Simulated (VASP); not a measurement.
Crystal: GaP.

```
Ga P
1.0
     0.00000    2.72525    2.72525
     2.72525    0.00000    2.72525
     2.72525    2.72525    0.00000
Ga P
1 1
Direct
  0.00000 0.00000 0.00000
  0.25000 0.25000 0.25000
```

Base run:

| Quantity | Value |
| --- | --- |
| Program | VASP 6.6.1 |
| Functional | PBEsol |
| Potentials or basis | VASP PAW PBE potentials, release 64 (Ga_d, P) |
| Cutoff | 400 eV |
| k mesh | 14 × 14 × 14 |
| Occupations | fermi-dirac, width 0.02 eV |
| Spin | no spin polarisation |

Its results: band gap on the k mesh 1.47 eV (least direct gap 1.75 eV); pressure -0.8 GPa.

Task: The run is repeated on the same cell with these changes: functional from PBEsol to LDA; potentials or basis from VASP PAW PBE potentials, release 64 (Ga_d, P) to VASP PAW LDA potentials, release 64 (Ga_d, P). What comes out?

Result: Band gap on the k mesh 1.44 eV (least direct gap 1.64 eV); pressure -2.8 GPa.

Caveats: the PAW data sets were made with another functional, which shifts forces and pressure a little (at least some runs).

A k mesh can miss the band edges.

Cost: of two timed runs behind this (inputs of 2 atoms), the shorter took 39 s of wall time and the longer 42 s, on one MPI rank of Intel Xeon Platinum 8488C (Sapphire Rapids). Launch command: `mpirun -np 1 vasp_std > vasp.out`. The hosts were shared with other jobs.
